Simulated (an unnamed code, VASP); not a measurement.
## One calculation of Fe, two programs

```
Fe
1.0
    -1.37460    1.37460    1.37460
     1.37460   -1.37460    1.37460
     1.37460    1.37460   -1.37460
Fe
1
Cartesian
  0.0000 0.0000 0.0000
```

Alike in both runs: task single point; functional LDA; k mesh 10 × 10 × 10; occupations fermi-dirac, width 0.05 eV; collinear spin.

|  | VASP | unnamed code |
| --- | --- | --- |
| version | VASP 6.6.1 | unnamed code |
| potentials or method | VASP PAW LDA potentials, release 64 (Fe_sv), cutoff 600 eV | plane waves (420 eV) with PAW, scalar-relativistic |
| valence electrons in the cell | 16 | 16 |

|  | VASP | unnamed code | unnamed code less VASP |
| --- | --- | --- | --- |
| pressure (GPa) | -4.0 | 0.7 | +4.73 |
| net moment per atom (μB) | 1.95 | 2.00 | +0.058 |
| size of the moment on the site where the two differ most (μB) | 1.91 | 2.01 | +0.094 |

LDA's correlation is that of Perdew and Zunger in VASP and of Perdew and Wang (1992) in the unnamed code. Site moments also hang on the region over which each program counts them. One of these differences is far larger than is usual between the two programs; its cause wasn't traced.

Cost of the runs:

- unnamed code: 1.3 s of wall time on 2 threads of an Arm Neoverse V1, started by `dft run input.yaml --threads 2 --pin off --max-ram 5120MiB --backend cpu --events-out ev --progress --plain --runs-dir out`.

Each run was timed once on a host shared with other jobs, which can slow it. A run may also have computed things that aren't shown. The unnamed code was a development build. These times show the scale of the cost.
